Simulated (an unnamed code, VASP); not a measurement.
# CdTe: VASP beside the unnamed code

```
Cd Te
1.0
     0.00000    3.34145    3.34145
     3.34145    0.00000    3.34145
     3.34145    3.34145    0.00000
Cd Te
1 1
Direct
  0.00000 0.00000 0.00000
  0.25000 0.25000 0.25000
```

Alike in both runs: task single point; functional PBE; k mesh 10 × 10 × 10; occupations gaussian, width 0.02 eV; no spin polarisation.

|  | VASP | unnamed code |
| --- | --- | --- |
| version | VASP 6.6.1 | unnamed code |
| potentials or method | VASP PAW PBE potentials, release 64 (Cd, Te) | scalar-relativistic, plane waves, PAW |
| plane-wave cutoff (eV) | 500 | 420 |
| valence electrons in the cell | 18 | 36 |

```tsv
	VASP	unnamed code	unnamed code less VASP
gap on the k mesh at the Fermi level (eV)	0.50	0.50	+0.003
least direct gap on the mesh (eV)	0.50	0.50	+0.003
pressure (GPa)	-0.9	-1.0	-0.10
```

With one functional, cell and mesh, what is left measures potentials, basis and numerics. VASP's potentials hold 18 valence electrons a cell and the unnamed code's 36, so a difference there can come from the potentials and not from the codes.

Spin-orbit coupling is off throughout.

Time and hardware:

|  | VASP | unnamed code |
| --- | --- | --- |
| wall time | not given | 3.1 s |
| run on | 1 core | 1 thread |
| processor | Intel Xeon (Emerald Rapids) | Intel Xeon 6975P-C (Granite Rapids) |
| launch command | `mpirun -np 1 vasp_std > vasp.out` | `dft run input.yaml --threads 1 --pin off --max-ram 2560MiB --backend cpu --events-out ev --progress --plain --runs-dir out` |

Each run was timed once on a shared host, so it is rough. A time includes anything else that the run computed. The unnamed code was a development build.
